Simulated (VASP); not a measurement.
# In2GeO2: single point with PBE

The system is In2GeO2.

```
In Ge O
1.0
    -1.89826    1.89826    6.22416
     1.89826   -1.89826    6.22416
     1.89826    1.89826   -6.22416
In Ge O
2 1 2
Direct
  0.33856 0.33856 0.00000
  0.66144 0.66144 0.00000
  0.00000 0.00000 0.00000
  0.75000 0.25000 0.50000
  0.25000 0.75000 0.50000
```

The cell was generated, and may not be a known phase.

* Program: VASP 6.6.1
* Task: single point
* Functional: PBE
* Potentials or basis: VASP PAW PBE potentials, release 64 (In_d, Ge_d, O)
* Cutoff: 520 eV
* k mesh: 6 × 6 × 6
* Occupations: gaussian, width 0.1 eV
* Spin: no spin polarisation
* Dipole correction: no
* Further INCAR settings: ALGO = Normal; EDIFF = 1e-06; NBANDS = 34

| Property | Result |
| --- | --- |
| Pressure | 0.3 GPa |
| Largest force | 0.038 eV/Å |
| Band gap on the k mesh | zero (bands 26 and 27 overlap by 2.38 eV) |

Forces in eV/Å, atoms in the order of the input:
```
In   0.000  0.000  0.038
In   0.000  0.000 -0.038
Ge   0.000  0.000  0.000
O    0.000  0.000  0.000
O    0.000  0.000  0.000
```

Levels at points of the mesh, in eV from the Fermi level:
| k point | band 23 | band 24 | band 25 | band 26 | band 27 | band 28 | band 29 | band 30 |
| --- | --- | --- | --- | --- | --- | --- | --- | --- |
| (0.00, 0.00, 0.00) | -1.89 | -1.89 | -0.74 | -0.57 | 1.27 | 1.27 | 3.26 | 3.52 |
| (0.50, 0.00, 0.00) | -3.31 | -3.30 | -2.95 | 0.09 | 0.37 | 2.37 | 3.73 | 5.45 |
| (0.50, 0.50, 0.00) | -1.84 | -1.27 | -1.24 | -1.24 | -0.98 | 0.24 | 1.27 | 3.22 |
| (0.50, 0.50, 0.50) | -2.11 | -1.88 | -1.88 | 1.17 | 1.59 | 1.59 | 3.52 | 5.41 |

Wall time 4.7 min on 1 thread of Intel(R) Xeon(R) Platinum 8259CL CPU @ 2.50GHz (Skylake/Cascade Lake), on a shared host, peak memory 0.38 GiB.

Caveat: spin-orbit coupling is left out, which moves the levels of the heavy elements.
